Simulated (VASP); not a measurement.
# YbSn2Bi2 in VASP: single point with r2SCAN

Aim: the single point of YbSn2Bi2 with r2SCAN.

All numbers are computed with VASP 6.6.1; they aren't measurements. Logs are shortened: lines on timing, memory, paths and dates and some standing lists are left out, and cuts for length are marked.

### Step 1. The cell of the first run

The typed cell holds 5 atoms: a = 4.926 Å, b = 4.926 Å, c = 8.316 Å, α = 90.00°, β = 90.00°, γ = 60.00°.

### Step 2. Single point, r2SCAN

The input, POSCAR:

```
YbSn2Bi2
1.0
    2.4628300000      4.2657430000      0.0000000000
   -2.4628300000      4.2657430000      0.0000000000
    0.0000000000      0.0000000000      8.3157140000
Yb Sn Bi
1 2 2
Direct
    0.0000000000      0.0000000000      0.0000000000
    0.3333000000      0.3334000000      0.7415400000
    0.6667000000      0.6666000000      0.2584600000
    0.3333000000      0.3334000000      0.3680000000
    0.6667000000      0.6666000000      0.6320000000
```

The input, INCAR.step1:

```
SYSTEM = YbSn2Bi2
PREC = Accurate
ENCUT = 520
ISMEAR = 0
SIGMA = 0.2191
LREAL = .False.
LASPH = .True.
NELM = 80
NBANDS = 49
GGA = PE
ALGO = Normal
EDIFF = 1E-4
LWAVE = .True.
LCHARG = .False.
```

The input, INCAR.step2:

```
SYSTEM = YbSn2Bi2
PREC = Accurate
ENCUT = 520
EDIFF = 1E-7
ISMEAR = 0
SIGMA = 0.2191
LREAL = .False.
LASPH = .True.
NELM = 80
ALGO = Normal
ISIF = 2
LWAVE = .False.
LCHARG = .True.
METAGGA = R2SCAN
LMIXTAU = .True.
LELF = .True.
LVHAR = .True.
NBANDS = 49
ISTART = 1
```

The input, KPOINTS:

```
regular mesh
0
Gamma
  6 6 3
  0 0 0
```

Potentials or basis: VASP PAW PBE potentials, release 64 (Yb, Sn_d, Bi_d).

Command:

```bash
> cat potpaw_PBE.64/Yb/POTCAR potpaw_PBE.64/Sn_d/POTCAR potpaw_PBE.64/Bi_d/POTCAR > POTCAR
> cp INCAR.step1 INCAR
> mpirun -np 1 vasp_std > vasp.out
> cp INCAR.step2 INCAR
> mpirun -np 1 vasp_std > vasp.out
```

OUTCAR:

```text
SYSTEM = YbSn2Bi2
   PREC = Accurate
   ENCUT = 520
   EDIFF = 1E-7
   ISMEAR = 0
   LREAL = .False.
   LASPH = .True.
   NELM = 80
   ISIF = 2
   METAGGA = R2SCAN
   ISTART = 1

 ion  position               nearest neighbor table
   1  0.000  0.000  0.000-   3 3.56   2 3.56   3 3.56   2 3.56   3 3.56   2 3.56
   2  0.333  0.333  0.742-   5 2.99   5 2.99   5 2.99   4 3.11   1 3.56   1 3.56   1 3.56
   3  0.667  0.667  0.258-   4 2.99   4 2.99   4 2.99   5 3.11   1 3.56   1 3.56   1 3.56
   4  0.333  0.333  0.368-   3 2.99   3 2.99   3 2.99   2 3.11   5 3.59   5 3.59   5 3.59
   5  0.667  0.667  0.632-   2 2.99   2 2.99   2 2.99   3 3.11   4 3.59   4 3.59   4 3.59

  LATTYP: Found a hexagonal cell.
 ALAT       =     4.9256568040
 C/A-ratio  =     1.6882447013

  Lattice vectors:

 A1 = (   2.4628300000,  -4.2657430000,   0.0000000000)
 A2 = (   2.4628300000,   4.2657430000,   0.0000000000)
 A3 = (   0.0000000000,   0.0000000000,   8.3157140000)

Analysis of symmetry for initial positions (statically):
=====================================================================
 Subroutine PRICEL returns:
 Original cell was already a primitive cell.

 Routine SETGRP: Setting up the symmetry group for a
 hexagonal supercell.

 Subroutine GETGRP returns: Found  4 space group operations
 (whereof  4 operations were pure point group operations)
 out of a pool of 24 trial point group operations.

The static configuration has the point symmetry C_2h.

Analysis of symmetry for dynamics (positions and initial velocities):
=====================================================================
 Subroutine PRICEL returns:
 Original cell was already a primitive cell.

 Routine SETGRP: Setting up the symmetry group for a
 hexagonal supercell.

 Subroutine GETGRP returns: Found  4 space group operations
 (whereof  4 operations were pure point group operations)
 out of a pool of 24 trial point group operations.

The dynamic configuration has the point symmetry C_2h.

 Subroutine INISYM returns: Found  4 space group operations
 (whereof  4 operations are pure point group operations),
 and found     1 'primitive' translations

----------------------------------------------------------------------------------------

                                     Primitive cell

  volume of cell :     174.7265

  direct lattice vectors                    reciprocal lattice vectors
     2.462830000  4.265743000  0.000000000     0.203018479  0.117212875  0.000000000
    -2.462830000  4.265743000  0.000000000    -0.203018479  0.117212875  0.000000000
[... 89 lines left out ...]
   ENCUT  =  520.0 eV  38.22 Ry    6.18 a.u.   9.16  9.16 15.46*2*pi/ulx,y,z
   NELM   =     80;   NELMIN=  2; NELMDL=  0     # of ELM steps
   EDIFF  = 0.1E-06   stopping-criterion for ELM
   LREAL  =      F    real-space projection
   EDIFFG = 0.1E-05   stopping-criterion for IOM
   NSW    =      0    number of steps for IOM
   IBRION =     -1    ionic relax: 0-MD 1-quasi-New 2-CG
   NFREE  =      0    steps in history (QN), initial steepest desc. (CG)
   ISIF   =      2    stress and relaxation
   ISYM   =      2    0-nonsym 1-usesym 2-fastsym
   POTIM  = 0.5000    time-step for ionic-motion
   TEBEG  =    0.0;   TEEND  =   0.0 temperature during run
   PSTRESS=    0.0 pullay stress
   NELECT =      82.0000    total number of electrons
   NUPDOWN=      -1.0000    fix difference up-down
   EMIN   =  10.00;   EMAX   =-10.00  energy-range for DOS
   EFERMI =   0.00;   METHOD = LEGACY
   ISMEAR =     0;   SIGMA  =   0.22  broadening in eV -4-tet -1-fermi 0-gaus
   EFERMI_NEDOS =   21; number of points for ismear=-14 and -15
   IALGO  =     38    algorithm
   IMIX   =      4    mixing-type and parameters
     AMIX     =   0.40;   BMIX     =  1.00
     AMIX_MAG =   1.60;   BMIX_MAG =  1.00
  volume/ion in A,a.u.               =      34.95       235.82
  Fermi-wavevector in a.u.,A,eV,Ry     =   1.272213  2.404134 22.021389  1.618526
  Thomas-Fermi vector in A             =   2.405104
   LORBIT       =      0    0 simple, 1 ext, 2 COOP (PROOUT), +10 PAW based schemes
   METAGGA = R2SCAN    functional components
   LHFCALC =     F    Hartree Fock is set to
   AEXX    =    0.0000 exact exchange contribution
   IVDW    =     0    specifies the selected vdW correction
   LEPSILON=     F    determine dielectric tensor
   LRPA    =     F    only Hartree local field effects (RPA)
 non-spin polarized calculation
 Gauss-broadening in eV      SIGMA  =   0.22
  energy-cutoff  :      520.00
  volume of cell :      174.73
 maximum number of plane-waves:      4722
 NGX is ok and might be reduce to    40
   NGX = 19   NGY = 19   NGZ = 31

 number of electron      81.9999986 magnetization

 Free energy of the ion-electron system (eV)
  ---------------------------------------------------
  ext. energy  EPLUGINS =         0.00000000
  ---------------------------------------------------
  free energy    TOTEN  =      -201.81338895 eV

  energy without entropy =     -201.74144261  energy(sigma->0) =     -201.77741578

 E-fermi :   5.6129     XC(G=0):  -9.9453

 val. band max:        5.5286505104   @ k =  -0.3333   0.3333   0.0000
 cond. band min:       5.6634628332   @ k =   0.0000   0.0000   0.0000
 fundamental gap:      0.1348123228
 Fermi energy:         5.6128702021

 k-point     1 :       0.0000    0.0000    0.0000
  band No.  band energies     occupation
      1     -48.2600      2.00000
      2     -20.0836      2.00000
      3     -20.0450      2.00000
      4     -20.0448      2.00000
      5     -18.4502      2.00000
      6     -18.4501      2.00000
[... 1237 lines left out ...]
     48       9.3596      0.00000
     49       9.4124      0.00000

 [... further k-points ...]
[... 5 lines left out ...]
  --------------------------------------------------------------------------------------
  -------------------------------------------------------------------------------------
  Total        1.8832532      1.8900845      0.5091638      0.0059189     -0.0011833      0.0020496
  in kB       17.2687393     17.3313802      4.6688449      0.0542745     -0.0108504      0.0187937
  external PRESSURE =      13.0896548 kB  Pullay stress =       0.0000000 kB

 VOLUME and BASIS-vectors are now :
 -----------------------------------------------------------------------------
  energy-cutoff  :      520.00
  volume of cell :      174.73
      direct lattice vectors                 reciprocal lattice vectors
     2.462830000  4.265743000  0.000000000     0.203018479  0.117212875  0.000000000
    -2.462830000  4.265743000  0.000000000    -0.203018479  0.117212875  0.000000000
     0.000000000  0.000000000  8.315714000     0.000000000  0.000000000  0.120254256

 POSITION                                       TOTAL-FORCE (eV/Angst)
 -----------------------------------------------------------------------------------
      0.00000      0.00000      0.00000         0.000000      0.000000      0.000000
     -0.00025      2.84397      6.16643         0.001967     -0.001136      1.324547
      0.00025      5.68752      2.14928        -0.001967      0.001136     -1.324547
     -0.00025      2.84397      3.06018         0.002191     -0.001265     -0.546852
      0.00025      5.68752      5.25553        -0.002191      0.001265      0.546852
 -----------------------------------------------------------------------------------
    total drift:                                0.000000      0.000000      0.000000

  FREE ENERGIE OF THE ION-ELECTRON SYSTEM (eV)
  ---------------------------------------------------
  free  energy   TOTEN  =      -201.8133889506 eV

  energy  without entropy=     -201.7414426124  energy(sigma->0) =     -201.77741578
```

OUTCAR.step1:

```text
SYSTEM = YbSn2Bi2
   PREC = Accurate
   ENCUT = 520
   ISMEAR = 0
   LREAL = .False.
   LASPH = .True.
   NELM = 80
[... 1481 lines left out ...]
      0.00025      5.68752      2.14928        -0.002112      0.001219     -1.323007
     -0.00025      2.84397      3.06018         0.002673     -0.001543     -0.447360
      0.00025      5.68752      5.25553        -0.002673      0.001543      0.447360
 -----------------------------------------------------------------------------------
    total drift:                                0.000000     -0.000000      0.000000

  FREE ENERGIE OF THE ION-ELECTRON SYSTEM (eV)
  ---------------------------------------------------
  free  energy   TOTEN  =       -18.8563016634 eV

  energy  without entropy=      -18.7809789456  energy(sigma->0) =      -18.81864030
```

OSZICAR.step1:

```text
N       E                     dE             d eps       ncg     rms          rms(c)
DAV:   1     0.887781366780E+03    0.88778E+03   -0.37278E+04  4774   0.808E+03
DAV:   2     0.147515969442E+03   -0.74027E+03   -0.71670E+03  4676   0.115E+03
DAV:   3    -0.200042845340E+01   -0.14952E+03   -0.14685E+03  4256   0.281E+02
DAV:   4    -0.155696687040E+02   -0.13569E+02   -0.13364E+02  4303   0.881E+01
DAV:   5    -0.190518522865E+02   -0.34822E+01   -0.34745E+01  6576   0.297E+01    0.202E+01
DAV:   6    -0.244341464747E+02   -0.53823E+01   -0.89521E+00  5944   0.816E+01    0.512E+01
DAV:   7    -0.192228519319E+02    0.52113E+01   -0.77992E+00  4816   0.267E+01    0.210E+01
DAV:   8    -0.231141930109E+02   -0.38913E+01   -0.76725E+00  5904   0.243E+01    0.468E+01
DAV:   9    -0.245195749524E+02   -0.14054E+01   -0.58397E-01  5328   0.740E+00    0.589E+01
DAV:  10    -0.193321724141E+02    0.51874E+01   -0.12344E+01  4462   0.392E+01    0.105E+01
DAV:  11    -0.190063710046E+02    0.32580E+00   -0.27858E+00  5536   0.164E+01    0.476E+00
DAV:  12    -0.188635782649E+02    0.14279E+00   -0.31003E-01  5303   0.695E+00    0.652E+00
DAV:  13    -0.188585803786E+02    0.49979E-02   -0.26856E-02  4864   0.226E+00    0.581E+00
DAV:  14    -0.188579765765E+02    0.60380E-03   -0.61244E-03  3886   0.104E+00    0.629E+00
DAV:  15    -0.188563276188E+02    0.16490E-02   -0.26786E-03  4518   0.131E+00    0.340E+00
DAV:  16    -0.188550970746E+02    0.12305E-02   -0.29622E-03  4583   0.185E+00    0.235E+00
DAV:  17    -0.188562881574E+02   -0.11911E-02   -0.23317E-03  4464   0.924E-01    0.111E+00
DAV:  18    -0.188563016634E+02   -0.13506E-04   -0.53179E-04  3867   0.259E-01
   1 F= -.18856302E+02 E0= -.18818640E+02  d E =-.753227E-01
```

It took 66 min on 1 thread of Intel Xeon 6975P-C (Granite Rapids), shared host; peak memory 0.53 GiB.

What came out:

* Free energy: -201.8134 eV
* Pressure: 1.3 GPa
* Largest force: 1.325 eV/Å
* Band gap on the k mesh: zero (band 41 reaches 6.00 eV, above the bottom of band 42 at 5.29 eV)

Forces on the atoms (eV/Å):
```
Yb   0.000  0.000  0.000
Sn   0.002 -0.001  1.325
Sn  -0.002  0.001 -1.325
Bi   0.002 -0.001 -0.547
Bi  -0.002  0.001  0.547
```

Stress tensor (GPa, compression positive):
```
1.73 0.01 0.00
0.01 1.73 0.00
0.00 0.00 0.47
```

Levels at points of the mesh, in eV from the Fermi level:
```
           k point  band 37  band 38  band 39  band 40  band 41  band 42  band 43  band 44  band 45  band 46
(0.00, 0.00, 0.00)    -0.48    -0.45    -0.44    -0.44    -0.22     0.05     0.65     0.65     0.73     0.73
(0.50, 0.00, 0.00)    -0.48    -0.48    -0.47    -0.45    -0.25     0.89     1.27     1.54     2.27     2.35
(0.00, 0.50, 0.00)    -0.48    -0.48    -0.47    -0.45    -0.25     0.89     1.27     1.54     2.27     2.35
```

Caveat: the PAW data sets were made with another functional, which shifts forces and pressure a little; spin-orbit coupling is left out, which moves the levels of the heavy elements; without U or exact exchange the f levels are misplaced, which can close gaps and shift moments and volumes. Spin polarisation is off, so any magnetic state and its effect on volume and gap are missing.
